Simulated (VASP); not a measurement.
Set up this calculation in VASP 6.6.1, as the native input.

| Item | Value |
| --- | --- |
| Task | single point |
| Functional | PBEsol |
| Potentials or basis | VASP PAW PBE potentials, release 64 (Al, Cu) |
| Cutoff | 520 eV |
| k mesh | 3 × 3 × 3 |
| Occupations | fermi-dirac, width 0.15 eV |
| Spin | no spin polarisation |
| Dipole correction | no |
| Further INCAR settings | LREAL = Auto; ALGO = Normal; EDIFF = 1e-06; NBANDS = 76 |

The structure of Al32Cu (a cell with a defect) lies in POSCAR:

```
Al32Cu
1.0
    8.1000000000      0.0000000000      0.0000000000
    0.0000000000      8.1000000000      0.0000000000
    0.0000000000      0.0000000000      8.1000000000
Al Cu
32 1
Direct
    0.5025053329      0.0000385142     -0.0000413998
    0.7499608095      0.2474867866     -0.0000417067
    0.7499685251      0.0000305070      0.2476057711
   -0.0023795990      0.0000295383     -0.0000352007
    0.2501049108      0.2420572855      0.0001436209
    0.5079442628      0.4998858295      0.0001438477
    0.7499697665      0.7523738017     -0.0000349336
    0.2501057159     -0.0002215477      0.2420033224
    0.5013375461      0.2486540905      0.2488242608
    0.7502012319      0.4998849755      0.2420035509
    0.5079469626     -0.0002133704      0.5000822091
    0.7501934663      0.2420552128      0.5000821375
    0.7499622352      0.0000373948      0.7524843869
   -0.0079747774      0.4998847013      0.0001502902
    0.2501060389      0.7579677738      0.0001506421
   -0.0013609242      0.2484493542      0.2486129640
    0.2498448016      0.5001638798      0.2135808059
    0.5015563811      0.7513651826      0.2485985664
   -0.0079755863     -0.0002229150      0.5000826010
    0.2498242969      0.2124444002      0.4998479790
    0.5375069917      0.5001855430      0.4998483115
    0.7502029480      0.7579683414      0.5000826519
    0.2501053036     -0.0002142900      0.7579498924
    0.5011526312      0.2488389555      0.7511312745
    0.7501946125      0.4998855068      0.7579492569
   -0.0015623400      0.7515524351      0.2484122965
   -0.0363122805      0.5001593879      0.4998671557
    0.2498505010      0.7862671279      0.4998683703
   -0.0011880279      0.2486159265      0.7513544086
    0.2498260850      0.5001840965      0.7873886407
    0.5013912565      0.7511935324      0.7513699499
   -0.0014090912      0.7513989480      0.7515679439
    0.2507252128      0.4992138939      0.5005775321
```

The input as run:

INCAR

```
PREC = Accurate ; ENCUT = 520
EDIFF = 1E-6 ; ISMEAR = -1
SIGMA = 0.15 ; LREAL = Auto
LASPH = True ; NELM = 100
ALGO = Normal ; ISIF = 2
LWAVE = False ; LCHARG = False
GGA = PS ; NBANDS = 76
```

KPOINTS

```
regular mesh
0
Gamma
  3 3 3
```

Potentials or basis: VASP PAW PBE potentials, release 64 (Al, Cu).

Run with:

```bash
$ cat potpaw_PBE.64/Al/POTCAR potpaw_PBE.64/Cu/POTCAR > POTCAR
$ mpirun -np 1 vasp_std > vasp.out
```

It gave:

```yaml
Pressure: 1.4 GPa
Largest_force: 0.019 eV/Å
Band_gap_on_the_k_mesh: zero (an odd number of electrons rules out a gap without spin polarisation)
```

Caveat: the PAW data sets were made with another functional, which shifts forces and pressure a little.

Wall time 9.1 min on 1 thread of Intel(R) Xeon(R) Platinum 8488C (Sapphire Rapids) (shared host), peak memory 0.68 GiB.
